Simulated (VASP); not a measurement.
# Sn3S (Pm-3m) in VASP: single point with r2SCAN

Aim: the single point of Sn3S with r2SCAN.

All numbers are computed with VASP 6.6.1; they aren't measurements. Logs are shortened: lines on timing, memory, paths and dates and some standing lists are left out, and cuts for length are marked.

### 1 The cell of the first run

Symmetry: Pm-3m, No. 221, cubic system. The conventional cell has a = 4.714 Å, b = 4.714 Å, c = 4.714 Å, α = 90.00°, β = 90.00°, γ = 90.00°. Sn (site symmetry 4/mmm) has 8 Sn at 3.33 Å and 4 S at 3.33 Å within 4.4 Å. S (site symmetry m-3m) has 12 Sn at 3.33 Å within 4.4 Å.

### 2 Single point, r2SCAN

File POSCAR:

```
Sn3S
1.0
    4.7138220000      0.0000000000      0.0000000000
    0.0000000000      4.7138220000      0.0000000000
    0.0000000000      0.0000000000      4.7138220000
Sn S
3 1
Direct
    0.0000000000      0.5000000000      0.5000000000
    0.5000000000      0.0000000000      0.5000000000
    0.5000000000      0.5000000000      0.0000000000
    0.0000000000      0.0000000000      0.0000000000
```

File INCAR.step1:

```
PREC = Accurate
ENCUT = 550
ISMEAR = -1
SIGMA = 0.1466
LREAL = F
LASPH = T
NELM = 120
NBANDS = 32
GGA = PE
ALGO = Normal
EDIFF = 1E-5
LWAVE = T
LCHARG = F
GGA_COMPAT = F
```

File INCAR.step2:

```
PREC = Accurate
ENCUT = 550
EDIFF = 1E-6
ISMEAR = -1
SIGMA = 0.1466
LREAL = F
LASPH = T
NELM = 120
ALGO = Normal
ISIF = 2
LWAVE = F
LCHARG = T
METAGGA = R2SCAN
LMIXTAU = T
LELF = T
LVHAR = T
NBANDS = 32
ISTART = 1
GGA_COMPAT = F
```

File KPOINTS:

```
regular mesh
0
Gamma
  7 7 7
```

Potentials or basis: VASP PAW PBE potentials, release 64 (Sn_d, S).

On the command line:

```console
cat potpaw_PBE.64/Sn_d/POTCAR potpaw_PBE.64/S/POTCAR > POTCAR
cp INCAR.step1 INCAR
mpirun -np 1 vasp_std > vasp.out
cp INCAR.step2 INCAR
mpirun -np 1 vasp_std > vasp.out
```

OUTCAR:

```text
PREC = Accurate
   ENCUT = 550
   EDIFF = 1E-6
   ISMEAR = -1
   LREAL = F
   LASPH = T
   NELM = 120
   ISIF = 2
   METAGGA = R2SCAN
   ISTART = 1

 ion  position               nearest neighbor table
   1  0.000  0.500  0.500-   2 3.33   3 3.33   3 3.33   2 3.33   2 3.33   3 3.33   3 3.33   2 3.33

   2  0.500  0.000  0.500-   1 3.33   3 3.33   3 3.33   1 3.33   3 3.33   3 3.33   1 3.33   1 3.33

   3  0.500  0.500  0.000-   1 3.33   2 3.33   1 3.33   2 3.33   2 3.33   2 3.33   1 3.33   1 3.33

   4  0.000  0.000  0.000-

  LATTYP: Found a simple cubic cell.
 ALAT       =     4.7138220000

  Lattice vectors:

 A1 = (   4.7138220000,   0.0000000000,   0.0000000000)
 A2 = (   0.0000000000,   4.7138220000,   0.0000000000)
 A3 = (   0.0000000000,   0.0000000000,   4.7138220000)

Analysis of symmetry for initial positions (statically):
=====================================================================
 Subroutine PRICEL returns:
 Original cell was already a primitive cell.

 Routine SETGRP: Setting up the symmetry group for a
 simple cubic supercell.

 Subroutine GETGRP returns: Found 48 space group operations
 (whereof 48 operations were pure point group operations)
 out of a pool of 48 trial point group operations.

The static configuration has the point symmetry O_h .

Analysis of symmetry for dynamics (positions and initial velocities):
=====================================================================
 Subroutine PRICEL returns:
 Original cell was already a primitive cell.

 Routine SETGRP: Setting up the symmetry group for a
 simple cubic supercell.

 Subroutine GETGRP returns: Found 48 space group operations
 (whereof 48 operations were pure point group operations)
 out of a pool of 48 trial point group operations.

The dynamic configuration has the point symmetry O_h .

 Subroutine INISYM returns: Found 48 space group operations
 (whereof 48 operations are pure point group operations),
 and found     1 'primitive' translations

----------------------------------------------------------------------------------------

[... 82 lines left out ...]
   PREC   = accura    normal or accurate (medium, high low for compatibility)
   ISTART =      1    job   : 0-new  1-cont  2-samecut
   ICHARG =      0    charge: 1-file 2-atom 10-const
   ISPIN  =      1    spin polarized calculation?
   LNONCOLLINEAR =      F non collinear calculations
   LSORBIT =      F    spin-orbit coupling
   LASPH  =      T    aspherical Exc in radial PAW
   ENCUT  =  550.0 eV  40.42 Ry    6.36 a.u.   9.01  9.01  9.01*2*pi/ulx,y,z
   NELM   =    120;   NELMIN=  2; NELMDL=  0     # of ELM steps
   EDIFF  = 0.1E-05   stopping-criterion for ELM
   LREAL  =      F    real-space projection
   EDIFFG = 0.1E-04   stopping-criterion for IOM
   NSW    =      0    number of steps for IOM
   IBRION =     -1    ionic relax: 0-MD 1-quasi-New 2-CG
   NFREE  =      0    steps in history (QN), initial steepest desc. (CG)
   ISIF   =      2    stress and relaxation
   ISYM   =      2    0-nonsym 1-usesym 2-fastsym
   POTIM  = 0.5000    time-step for ionic-motion
   TEBEG  =    0.0;   TEEND  =   0.0 temperature during run
   PSTRESS=    0.0 pullay stress
   NELECT =      48.0000    total number of electrons
   NUPDOWN=      -1.0000    fix difference up-down
   EMIN   =  10.00;   EMAX   =-10.00  energy-range for DOS
   EFERMI =   0.00;   METHOD = LEGACY
   ISMEAR =    -1;   SIGMA  =   0.15  broadening in eV -4-tet -1-fermi 0-gaus
   EFERMI_NEDOS =   21; number of points for ismear=-14 and -15
   IALGO  =     38    algorithm
   IMIX   =      4    mixing-type and parameters
     AMIX     =   0.40;   BMIX     =  1.00
     AMIX_MAG =   1.60;   BMIX_MAG =  1.00
  volume/ion in A,a.u.               =      26.19       176.71
  Fermi-wavevector in a.u.,A,eV,Ry     =   1.262163  2.385142 21.674830  1.593055
  Thomas-Fermi vector in A             =   2.395585
   LORBIT       =      0    0 simple, 1 ext, 2 COOP (PROOUT), +10 PAW based schemes
   METAGGA = R2SCAN    functional components
   LHFCALC =     F    Hartree Fock is set to
   AEXX    =    0.0000 exact exchange contribution
   IVDW    =     0    specifies the selected vdW correction
   LEPSILON=     F    determine dielectric tensor
   LRPA    =     F    only Hartree local field effects (RPA)
 non-spin polarized calculation
  energy-cutoff  :      550.00
  volume of cell :      104.74
 maximum number of plane-waves:      3092
   NGX = 19   NGY = 19   NGZ = 19

 number of electron      47.9999968 magnetization

 Free energy of the ion-electron system (eV)
  ---------------------------------------------------
  ext. energy  EPLUGINS =         0.00000000
  ---------------------------------------------------
  free energy    TOTEN  =       -81.24135497 eV

  energy without entropy =      -81.10577535  energy(sigma->0) =      -81.17356516

 E-fermi :   7.2290     XC(G=0): -10.8496

 val. band max:        7.1944553861   @ k =   0.4286   0.2857   0.0000
 cond. band min:       7.3414536224   @ k =   0.1429   0.1429   0.0000
 fundamental gap:      0.1469982363
 Fermi energy:         7.2289930670

 k-point     1 :       0.0000    0.0000    0.0000
  band No.  band energies     occupation
      1     -15.3463      2.00000
      2     -15.3463      2.00000
      3     -15.3463      2.00000
      4     -15.3253      2.00000
      5     -15.3253      2.00000
      6     -15.2803      2.00000
[... 689 lines left out ...]
     31      13.6409      0.00000
     32      15.0924      0.00000

------------------------ aborting loop because EDIFF is reached ----------------------------------------

  FORCE on cell =-STRESS in cart. coord.  units (eV):
  Direction    XX          YY          ZZ          XY          YZ          ZX
  --------------------------------------------------------------------------------------
  -------------------------------------------------------------------------------------
  Total       -1.3399624     -1.3399624     -1.3399624      0.0000000     -0.0000000      0.0000000
  in kB      -20.4966866    -20.4966866    -20.4966866      0.0000000     -0.0000000      0.0000000
  external PRESSURE =     -20.4966866 kB  Pullay stress =       0.0000000 kB

 VOLUME and BASIS-vectors are now :
 -----------------------------------------------------------------------------
  energy-cutoff  :      550.00
  volume of cell :      104.74
      direct lattice vectors                 reciprocal lattice vectors
     4.713822000  0.000000000  0.000000000     0.212142079  0.000000000  0.000000000
     0.000000000  4.713822000  0.000000000     0.000000000  0.212142079  0.000000000
     0.000000000  0.000000000  4.713822000     0.000000000  0.000000000  0.212142079

 POSITION                                       TOTAL-FORCE (eV/Angst)
 -----------------------------------------------------------------------------------
      0.00000      2.35691      2.35691         0.000000      0.000000      0.000000
      2.35691      0.00000      2.35691         0.000000      0.000000      0.000000
      2.35691      2.35691      0.00000         0.000000      0.000000      0.000000
      0.00000      0.00000      0.00000         0.000000      0.000000      0.000000
 -----------------------------------------------------------------------------------
    total drift:                                0.000000      0.000000      0.000000

  FREE ENERGIE OF THE ION-ELECTRON SYSTEM (eV)
  ---------------------------------------------------
  free  energy   TOTEN  =       -81.2413549687 eV

  energy  without entropy=      -81.1057753530  energy(sigma->0) =      -81.17356516
```

OUTCAR.step1:

```text
PREC = Accurate
   ENCUT = 550
   ISMEAR = -1
   LREAL = F
   LASPH = T
[... 922 lines left out ...]
      0.00000      2.35691      2.35691         0.000000      0.000000      0.000000
      2.35691      0.00000      2.35691         0.000000      0.000000      0.000000
      2.35691      2.35691      0.00000         0.000000      0.000000      0.000000
      0.00000      0.00000      0.00000         0.000000      0.000000      0.000000
 -----------------------------------------------------------------------------------
    total drift:                                0.000000      0.000000      0.000000

  FREE ENERGIE OF THE ION-ELECTRON SYSTEM (eV)
  ---------------------------------------------------
  free  energy   TOTEN  =       -15.2306573903 eV

  energy  without entropy=      -15.0812991193  energy(sigma->0) =      -15.15597825
```

OSZICAR.step1:

```text
N       E                     dE             d eps       ncg     rms          rms(c)
DAV:   1     0.456383454052E+03    0.45638E+03   -0.24626E+04  1352   0.226E+03
DAV:   2     0.453949920440E+02   -0.41099E+03   -0.39856E+03  1288   0.569E+02
DAV:   3    -0.127746513482E+02   -0.58170E+02   -0.56070E+02  1536   0.176E+02
DAV:   4    -0.155326528574E+02   -0.27580E+01   -0.27475E+01  1488   0.405E+01
DAV:   5    -0.156204930781E+02   -0.87840E-01   -0.87832E-01  1800   0.764E+00    0.589E+00
DAV:   6    -0.152491564901E+02    0.37134E+00   -0.79856E-01  1664   0.530E+00    0.349E+00
DAV:   7    -0.152363368717E+02    0.12820E-01   -0.15314E-01  1552   0.185E+00    0.189E+00
DAV:   8    -0.152310597247E+02    0.52771E-02   -0.33180E-02  1688   0.101E+00    0.241E-01
DAV:   9    -0.152305317262E+02    0.52800E-03   -0.33623E-03  1512   0.473E-01    0.133E-01
DAV:  10    -0.152306604097E+02   -0.12868E-03   -0.73520E-04  1576   0.217E-01    0.390E-02
DAV:  11    -0.152306573903E+02    0.30194E-05   -0.33474E-05  1280   0.438E-02
   1 F= -.15230657E+02 E0= -.15155978E+02  d E =-.149358E+00
```

Run time: 3.5 min. Hardware: 1 thread of Intel Xeon (Emerald Rapids), shared host; peak memory 0.24 GiB.

What came out:

| Item | Value |
| --- | --- |
| Free energy | -81.2414 eV |
| Pressure | -2.0 GPa |
| Band gap on the k mesh | zero (bands 24 and 25 overlap by 1.60 eV) |

Caveat: the PAW data sets were made with another functional, which shifts forces and pressure a little; spin-orbit coupling is left out, which moves the levels of the heavy elements.

The gap in the log of VASP goes by the Fermi energy; the results here count the filled bands.